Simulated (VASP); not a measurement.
# Sb in VASP: single point with LDA

Aim: the single point of Sb with LDA.

All numbers are computed with VASP 6.6.1; they aren't measurements. Logs are shortened: lines on timing, memory, paths and dates and some standing lists are left out, and cuts for length are marked.

## (1) The cell of the first run

The cell holds a sheet with vacuum, 2 atoms: a = 4.080 Å, b = 4.080 Å, c = 15.650 Å, α = 90.00°, β = 90.00°, γ = 120.00°.

## (2) Single point, LDA

Input file INCAR:

```
SYSTEM = Sb
ALGO = Normal ; DIPOL = 0.5 0.5 0.500
EDIFF = 1E-6 ; ENCUT = 400
GGA_COMPAT = .FALSE. ; IDIPOL = 3
ISIF = 2 ; ISMEAR = 0
LASPH = .TRUE. ; LCHARG = .TRUE.
LDIPOL = .TRUE. ; LELF = .TRUE.
LREAL = .FALSE. ; LVACPOTAV = .TRUE.
LVHAR = .TRUE. ; LWAVE = .FALSE.
NBANDS = 12 ; NELM = 120
NELMDL = -8 ; PREC = Accurate
SIGMA = 0.03
```

Input file KPOINTS:

```
k-points
0
G
  12 12 1
  0 0 0
```

Input file POSCAR:

```
Sb
1.0
    4.0800000000      0.0000000000      0.0000000000
   -2.0400000000      3.5333836474      0.0000000000
    0.0000000000      0.0000000000     15.6500000000
Sb
2
Direct
    0.3333330000      0.6666670000      0.4472843450
    0.6666670000      0.3333330000      0.5527156550
```

Potentials or basis: VASP PAW LDA potentials, release 64 (Sb).

On the command line:

```console
$ cat potpaw_LDA.64/Sb/POTCAR > POTCAR
$ mpirun -np 1 vasp_std > vasp.out
```

OUTCAR:

```text
SYSTEM = Sb
   EDIFF = 1E-6
   ENCUT = 400
   ISIF = 2
   ISMEAR = 0
   LASPH = .TRUE.
   LREAL = .FALSE.
   NELM = 120
   NELMDL = -8
   PREC = Accurate

 ion  position               nearest neighbor table
   1  0.333  0.667  0.447-   2 2.88   2 2.88   2 2.88
   2  0.667  0.333  0.553-   1 2.88   1 2.88   1 2.88

  LATTYP: Found a hexagonal cell.
 ALAT       =     4.0800000000
 C/A-ratio  =     3.8357843137

  Lattice vectors:

 A1 = (   4.0800000000,   0.0000000000,   0.0000000000)
 A2 = (  -2.0400000000,   3.5333836474,   0.0000000000)
 A3 = (   0.0000000000,   0.0000000000,  15.6500000000)

Analysis of symmetry for initial positions (statically):
=====================================================================
 Subroutine PRICEL returns:
 Original cell was already a primitive cell.

 Routine SETGRP: Setting up the symmetry group for a
 hexagonal supercell.

 Subroutine GETGRP returns: Found 12 space group operations
 (whereof 12 operations were pure point group operations)
 out of a pool of 24 trial point group operations.

The static configuration has the point symmetry D_3d.

Analysis of symmetry for dynamics (positions and initial velocities):
=====================================================================
 Subroutine PRICEL returns:
 Original cell was already a primitive cell.

 Routine SETGRP: Setting up the symmetry group for a
 hexagonal supercell.

 Subroutine GETGRP returns: Found 12 space group operations
 (whereof 12 operations were pure point group operations)
 out of a pool of 24 trial point group operations.

The dynamic configuration has the point symmetry D_3d.

 Subroutine INISYM returns: Found 12 space group operations
 (whereof 12 operations are pure point group operations),
 and found     1 'primitive' translations

----------------------------------------------------------------------------------------

                                     Primitive cell

  volume of cell :     225.6136

  direct lattice vectors                    reciprocal lattice vectors
     4.080000000  0.000000000  0.000000000     0.245098039  0.141507419  0.000000000
    -2.040000000  3.533383647  0.000000000     0.000000000  0.283014838  0.000000000
     0.000000000  0.000000000 15.650000000     0.000000000  0.000000000  0.063897764

  length of vectors
[... 87 lines left out ...]
   NELECT =      10.0000    total number of electrons
   NUPDOWN=      -1.0000    fix difference up-down
   EMIN   =  10.00;   EMAX   =-10.00  energy-range for DOS
   EFERMI =   0.00;   METHOD = LEGACY
   ISMEAR =     0;   SIGMA  =   0.03  broadening in eV -4-tet -1-fermi 0-gaus
   EFERMI_NEDOS =   21; number of points for ismear=-14 and -15
   IALGO  =     38    algorithm
   IMIX   =      4    mixing-type and parameters
     AMIX     =   0.40;   BMIX     =  1.00
     AMIX_MAG =   1.60;   BMIX_MAG =  1.00
  volume/ion in A,a.u.               =     112.81       761.26
  Fermi-wavevector in a.u.,A,eV,Ry     =   0.579366  1.094843  4.567000  0.335665
  Thomas-Fermi vector in A             =   1.623044
   LORBIT       =      0    0 simple, 1 ext, 2 COOP (PROOUT), +10 PAW based schemes
   GGA     = CA    functional components
   LHFCALC =     F    Hartree Fock is set to
   AEXX    =    0.0000 exact exchange contribution
   IVDW    =     0    specifies the selected vdW correction
   LEPSILON=     F    determine dielectric tensor
   LRPA    =     F    only Hartree local field effects (RPA)
 non-spin polarized calculation
 Gauss-broadening in eV      SIGMA  =   0.03
  energy-cutoff  :      400.00
  volume of cell :      225.61
 maximum number of plane-waves:      4137
 NGX is ok and might be reduce to    28

 dipolmoment           0.000000      0.000000     -0.000000 electrons x Angstroem

 number of electron      10.0000001 magnetization

 dipolmoment           0.000000      0.000000      0.000000 electrons x Angstroem

 Free energy of the ion-electron system (eV)
  ---------------------------------------------------
  ext. energy  EPLUGINS =         0.00000000
  ---------------------------------------------------
  free energy    TOTEN  =        -9.11208379 eV

  energy without entropy =       -9.11208379  energy(sigma->0) =       -9.11208379

 E-fermi :  -1.7644     XC(G=0):  -3.5365

 val. band max:       -1.9209235326   @ k =   0.0000   0.0000   0.0000
 cond. band min:      -0.7723347236   @ k =   0.3333   0.0000   0.0000
 fundamental gap:      1.1485888090
 Fermi energy:        -1.7643679894

 k-point     1 :       0.0000    0.0000    0.0000
  band No.  band energies     occupation
      1     -13.3980      2.00000
      2      -8.3757      2.00000
      3      -2.6528      2.00000
      4      -1.9210      2.00000
      5      -1.9209      2.00000
      6      -0.3975      0.00000
      7       0.8463      0.00000
      8       0.8463      0.00000
      9       2.5471      0.00000
     10       2.7048      0.00000
     11       4.1603      0.00000
     12       5.0666      0.00000
[... 256 lines left out ...]
 k-point    19 :       0.3333    0.3333    0.0000
  band No.  band energies     occupation
      1     -10.5280      2.00000
      2     -10.5279      2.00000
      3      -5.5643      2.00000
      4      -3.7983      2.00000
      5      -3.7983      2.00000
      6      -0.5872      0.00000
      7       1.5563      0.00000
      8       1.5563      0.00000
      9       4.5619      0.00000
     10       5.3340      0.00000
     11       5.3340      0.00000
     12       5.7816      0.00000

------------------------ aborting loop because EDIFF is reached ----------------------------------------

  FORCE on cell =-STRESS in cart. coord.  units (eV):
  Direction    XX          YY          ZZ          XY          YZ          ZX
  --------------------------------------------------------------------------------------
  -------------------------------------------------------------------------------------
  Total       -0.9280317     -0.9280317     -0.5763934      0.0000000      0.0000000      0.0000000
  in kB       -6.5903442     -6.5903442     -4.0932122      0.0000000      0.0000000      0.0000000
  external PRESSURE =      -5.7579669 kB  Pullay stress =       0.0000000 kB

 VOLUME and BASIS-vectors are now :
 -----------------------------------------------------------------------------
  energy-cutoff  :      400.00
  volume of cell :      225.61
      direct lattice vectors                 reciprocal lattice vectors
     4.080000000  0.000000000  0.000000000     0.245098039  0.141507419  0.000000000
    -2.040000000  3.533383647  0.000000000     0.000000000  0.283014838  0.000000000
     0.000000000  0.000000000 15.650000000     0.000000000  0.000000000  0.063897764

 POSITION                                       TOTAL-FORCE (eV/Angst)
 -----------------------------------------------------------------------------------
     -0.00000      2.35559      7.00000         0.000000     -0.000000      0.346270
      2.04000      1.17779      8.65000        -0.000000      0.000000     -0.346270
 -----------------------------------------------------------------------------------
    total drift:                                0.000000     -0.000000      0.000000

  FREE ENERGIE OF THE ION-ELECTRON SYSTEM (eV)
  ---------------------------------------------------
  free  energy   TOTEN  =        -9.1120837895 eV

  energy  without entropy=       -9.1120837895  energy(sigma->0) =       -9.11208379

 vacuum level on the upper side and lower side of the slab         3.088         3.088
```

stdout:

```text
POSCAR found type information on POSCAR Sb
 POSCAR found :  1 types and       2 ions
 scaLAPACK will be used
 LDA part: xc-table for (Slater(with rela. corr.)+CA(PZ))
 , standard interpolation
 POSCAR, INCAR and KPOINTS ok, starting setup
 FFT: planning ... GRIDC
 FFT: planning ... GRID_SOFT
 FFT: planning ... GRID
 WAVECAR not read
 entering main loop
 -----------------------------------------------------------------------------
|                                                                             |
|           W    W    AA    RRRRR   N    N  II  N    N   GGGG   !!!           |
|           W    W   A  A   R    R  NN   N  II  NN   N  G    G  !!!           |
|           W    W  A    A  R    R  N N  N  II  N N  N  G       !!!           |
|           W WW W  AAAAAA  RRRRR   N  N N  II  N  N N  G  GGG   !            |
|           WW  WW  A    A  R   R   N   NN  II  N   NN  G    G                |
|           W    W  A    A  R    R  N    N  II  N    N   GGGG   !!!           |
|                                                                             |
|     Did not find any points to average over, which means that no vacuum     |
|     field-free region was found. Please increase the size of  your cell     |
|     in the dimension of the dipole correction to obtain accurate            |
|     workfunction values.                                                    |
|                                                                             |
 -----------------------------------------------------------------------------
```

Run time: 48 s. Hardware: 1 thread of Intel Xeon 8481C, shared host; peak memory 0.22 GiB.

Results:

```
Free energy            : -9.1121 eV
Largest force          : 0.346 eV/Å
Band gap on the k mesh : 1.15 eV (least direct gap 1.52 eV)
```

Forces in eV/Å, atoms in the order of the input:
```
Sb   0.000  0.000  0.346
Sb   0.000  0.000 -0.346
```

Caveat: spin-orbit coupling is left out, which moves the levels of the heavy elements.
